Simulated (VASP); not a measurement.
**Ga2SnTe2: relaxation of cell and atoms with PBE**

Crystal: Ga2SnTe2.

```
CELL_PARAMETERS angstrom
4.61558 0.00000 0.00000
0.00000 4.61558 0.00000
0.00000 0.00000 6.10202
ATOMIC_POSITIONS crystal
Ga 0.50000 0.50000 0.72471
Ga 0.50000 0.50000 0.27529
Sn 0.00000 0.00000 0.00000
Te 0.50000 0.00000 0.50000
Te 0.00000 0.50000 0.50000
```

The cell was generated, and may not be a known phase.

* Program: VASP 6.6.1
* Task: relaxation of cell and atoms
* Functional: PBE
* Potentials or basis: VASP PAW PBE potentials, release 64 (Ga_d, Sn_d, Te)
* Cutoff: 600 eV
* k mesh: 4 × 4 × 4
* Occupations: gaussian, width 0.1 eV
* Spin: no spin polarisation
* Dipole correction: no
* Further INCAR settings: ALGO = Normal; EDIFF = 1e-06; IBRION = 2; EDIFFG = -0.04; NSW = 90; ISIF = 3

```yaml
Relaxed_volume: 28.76 Å³/atom
Relaxed_cell: a = 5.463 Å, b = 5.463 Å, c = 4.818 Å, α = 90.00°, β = 90.00°, γ = 90.00°
Space_group_after_relaxing_to_0.1_Å: P4/mmm (No. 123)
Energy_gained_by_relaxing: 513.1 meV/atom
Ionic_steps: 23
Pressure_after_relaxing: 0.0 GPa
Largest_force_after_relaxing: 0.015 eV/Å
Band_gap_on_the_k_mesh: zero (bands 26 and 27 overlap by 2.56 eV)
```

Forces on the atoms (eV/Å):
```
Ga   0.000  0.000  0.015
Ga   0.000  0.000 -0.015
Sn   0.000  0.000  0.000
Te   0.000  0.000  0.000
Te   0.000  0.000  0.000
```

Step by step:
```
step  energy change (eV)  largest force (eV/Å)  pressure (GPa)  volume (Å³)
   1              0.0000                3.1908           10.56       129.99
   2             -1.3948                0.6431           -2.38       164.71
   3             -1.3979                0.7636           -1.90       162.11
   4             -1.7360                0.5824           -1.94       156.77
   5             -1.9878                3.4123            0.90       139.12
   6             -2.0961                0.1028           -1.30       149.11
   7             -2.1441                1.7845           -0.13       142.45
   8             -2.1661                0.8516           -0.68       145.37
   9             -2.3096                0.5821            0.51       140.55
  10             -1.8913                3.7234            8.89       125.85
  11             -2.3633                0.6265            1.21       138.12
  12             -2.4061                0.6920            3.89       132.02
  13             -2.4293                0.0410            2.39       134.78
  14             -2.4316                0.1030            2.70       134.17
  15             -2.4688                0.4900            2.87       134.53
  16             -2.4723                0.7138            2.98       134.69
  17             -2.5243                0.4243            1.94       137.46
  18             -2.5568                0.3760           -0.45       145.69
  19             -2.5638                0.1614            0.11       143.38
  20             -2.5639                0.1343            0.21       143.11
  21             -2.5649                0.0647            0.11       143.42
  22             -2.5650                0.0784           -0.06       144.09
  23             -2.5653                0.0148            0.02       143.79
```

Final structure:
```
Ga Sn Te
1.0
     5.46302    0.00000    0.00000
     0.00000    5.46302    0.00000
     0.00000    0.00000    4.81791
Ga Sn Te
2 1 2
Direct
  0.50000 0.50000 0.75156
  0.50000 0.50000 0.24844
  0.00000 0.00000 0.00000
  0.50000 0.00000 0.50000
  0.00000 0.50000 0.50000
```

Levels at points of the mesh, in eV from the Fermi level:
```tsv
k point	band 23	band 24	band 25	band 26	band 27	band 28	band 29	band 30
(0.00, 0.00, 0.00)	-1.98	-1.70	-1.70	-1.25	0.51	1.76	1.76	2.82
(0.50, 0.00, 0.00)	-3.04	-2.75	-1.47	-0.29	0.51	0.51	1.55	1.59
(0.50, 0.50, 0.00)	-2.13	-1.90	-0.82	-0.76	-0.76	-0.01	0.21	1.51
(0.00, 0.00, 0.50)	-2.32	-1.27	-1.27	-1.06	-1.06	-0.67	-0.09	2.14
(0.50, 0.00, 0.50)	-2.65	-2.55	-2.22	-0.22	0.06	0.45	1.51	2.39
(0.50, 0.50, 0.50)	-4.33	-0.71	0.11	1.50	2.27	2.27	2.54	2.54
```

Wall time 20 min on 1 thread of Intel(R) Xeon(R) Platinum 8488C (Sapphire Rapids), with other jobs on the host, peak memory 0.33 GiB.

Caveat: a cell axis changed by over 15 % at a fixed basis, so the end point is rough; spin-orbit coupling is left out, which moves the levels of the heavy elements.
